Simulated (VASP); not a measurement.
Set up this calculation in VASP 6.6.1, as the native input.

| Property | Result |
| --- | --- |
| Task | single point |
| Functional | PBEsol |
| Potentials or basis | VASP PAW PBE potentials, release 64 (Ru_pv, Cu) |
| Cutoff | 520 eV |
| k mesh | 4 × 4 × 2 |
| Occupations | methfessel-paxton, width 0.1 eV |
| Spin | no spin polarisation |
| Dipole correction | no |
| Further INCAR settings | ALGO = Normal; EDIFF = 1e-06; NBANDS = 116 |

The structure of CuRu14 (a cell with a defect) lies in POSCAR:

```
CuRu14
1.0
    5.4453429800      0.0000000600      0.0000000000
   -2.7226715400      4.7158053200      0.0000000000
    0.0000000000      0.0000000000      8.5740128100
Ru Cu
14 1
Direct
    0.1702852500      0.3304528400      0.1227550000
    0.3298347000      0.1705780600      0.8766444400
    0.1707654000      0.8316648400      0.1219613800
    0.3218680000      0.6523213600      0.3807038600
    0.1722188700      0.8445813100      0.6280077900
    0.3239010000      0.6550121400      0.8696894300
    0.6686801200      0.3295671200      0.1218719100
    0.8486499900      0.1792596000      0.3805965100
    0.6554765800      0.3274643400      0.6281975000
    0.8455866600      0.1769302900      0.8699537800
    0.6639876500      0.8368747900      0.1306326700
    0.8317883100      0.6675515200      0.3798113800
    0.6653591700      0.8371594300      0.6266575700
    0.8325365000      0.6677928800      0.8734286200
    0.3346339800      0.1658534400      0.3760471400
```

These files were run (other wordings do the same):

INCAR

```
SYSTEM = CuRu14
ALGO = Normal
EDIFF = 1E-6
ENCUT = 520
GGA = PS
GGA_COMPAT = .False.
ISIF = 2
ISMEAR = 1
LASPH = .True.
LCHARG = .False.
LREAL = .False.
LWAVE = .False.
NBANDS = 116
NELM = 120
PREC = Accurate
SIGMA = 0.1
```

KPOINTS

```
k-points
0
Gamma
  4 4 2
  0 0 0
```

Potentials or basis: VASP PAW PBE potentials, release 64 (Ru_pv, Cu).

Run with:

```bash
$ cat potpaw_PBE.64/Ru_pv/POTCAR potpaw_PBE.64/Cu/POTCAR > POTCAR
$ mpirun -np 1 vasp_std > vasp.out
```

Results of the run:

| Item | Value |
| --- | --- |
| Pressure | -16.0 GPa |
| Largest force | 0.111 eV/Å |
| Band gap on the k mesh | zero (an odd number of electrons rules out a gap without spin polarisation) |

Caveat: the k points lie up to 0.37 Å⁻¹ apart, too coarse for converged energies and pressures of a metal; the PAW data sets were made with another functional, which shifts forces and pressure a little.

Run time: 11 min on 1 thread of Intel(R) Xeon(R) Platinum 8488C (Sapphire Rapids), on a shared host, peak memory 0.52 GiB.
